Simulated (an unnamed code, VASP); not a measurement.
Ru in VASP and in the unnamed code

```
CELL_PARAMETERS angstrom
2.70246 0.00000 0.00000
-1.35123 2.34040 0.00000
0.04266 0.00000 4.26584
ATOMIC_POSITIONS crystal
Ru 0.33333 0.66667 0.25000
Ru 0.66667 0.33333 0.75000
```

Change from the starting cell: shear of c along a, cell held, atoms relaxed: +1.0 %.

Alike in both runs: functional r2SCAN; k mesh 24 × 24 × 12; occupations gaussian, width 0.1 eV; no spin polarisation.

The unnamed code relaxed the structure, and its values are those at the end. VASP's run is a single point on that final structure, the one shown.

|  | VASP | unnamed code |
| --- | --- | --- |
| version | VASP 6.6.1 | unnamed code |
| potentials or method | VASP PAW PBE potentials, release 64 (Ru_pv) | scalar-relativistic, plane waves, PAW |
| plane-wave cutoff (eV) | 520 | 500 |
| valence electrons in the cell | 28 | 32 |

The unnamed code gave:

- gap on the k mesh at the Fermi level (eV): none
- pressure (GPa): 0.0

**Question.** Estimate VASP's values.

**Answer.** gap on the k mesh at the Fermi level (eV): none; pressure (GPa): 1.6.

VASP's potentials were made for PBE, not for r2SCAN. A gap of «none» marks a metal or a gap that the smearing closes. VASP's potentials hold 28 valence electrons a cell and the unnamed code's 32, so a difference there can come from the potentials and not from the codes. The unnamed code's warnings: stress scf threshold loose.

Cost of the runs:

- unnamed code: 7.2 min of wall time on 1 thread of an AMD EPYC (Zen 3), started by `dft run input.yaml --threads 1 --pin off --max-ram 2560MiB --backend cpu --events-out ev --progress --plain --runs-dir out`.

Each time is that of a single run on a host shared with other jobs, which can slow it. The unnamed code's time covers its whole relaxation, of 2 steps. The unnamed code was a development build. These times show the scale of the cost.
